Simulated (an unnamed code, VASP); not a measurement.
**One calculation of CrO2, two programs**

```xyz
9
Lattice="2.5875 0.0000 0.0000 -1.2937 2.2408 0.0000 0.0000 0.0000 23.0010" Properties=species:S:1:pos:R:3 pbc="T T T"
Cr    1.2937    0.7469   15.1744
Cr    0.0000    1.4939   20.8773
Cr    0.0000    1.4939    9.4715
O     1.2937    0.7469   22.0261
O     1.2937    0.7469   10.6203
O     0.0000    1.4939   16.3232
O     1.2937    0.7469   19.7284
O     1.2937    0.7469    8.3226
O     0.0000    1.4939   14.0255
```

Alike in both runs: functional PBEsol; k mesh 18 × 18 × 2; occupations gaussian, width 0.02 eV; no spin polarisation.

The unnamed code relaxed the structure, and its values are those at the end. VASP's run is a single point on that final structure, the one shown.

|  | VASP | unnamed code |
| --- | --- | --- |
| version | VASP 6.6.1 | unnamed code |
| potentials or method | VASP PAW PBE potentials, release 64 (Cr_pv, O) | scalar-relativistic, plane waves, PAW |
| plane-wave cutoff (eV) | 520 | 420 |
| valence electrons in the cell | 72 | 78 |

|  | VASP | unnamed code | unnamed code less VASP |
| --- | --- | --- | --- |
| gap on the k mesh at the Fermi level (eV) | 0.38 | 0.39 | +0.016 |
| least direct gap on the mesh (eV) | 1.64 | 1.64 | -0.005 |
| rms of the force components (eV/Å) | 0.057 | 0.000 | -0.0568 |

VASP's potentials were made for PBE, not for PBEsol. VASP's potentials hold 72 valence electrons a cell and the unnamed code's 78, so a difference there can come from the potentials and not from the codes. The unnamed code's warnings: structure snapped to symmetry.

How long it took:

|  | unnamed code | VASP |
| --- | --- | --- |
| wall time | 294 s | not given |
| run on | 2 threads | 1 core |
| processor | Intel Xeon Platinum 8488C (Sapphire Rapids) | Intel Xeon Platinum 8375C (Ice Lake) |
| launch command | `dft run input.yaml --threads 2 --pin off --max-ram 5120MiB --backend cpu --events-out ev --progress --plain --runs-dir out` | `mpirun -np 1 vasp_std > vasp.out` |

Each time is that of a single run on a shared host, so it is rough. The unnamed code's time covers its whole relaxation, of 8 steps. The unnamed code was a development build.
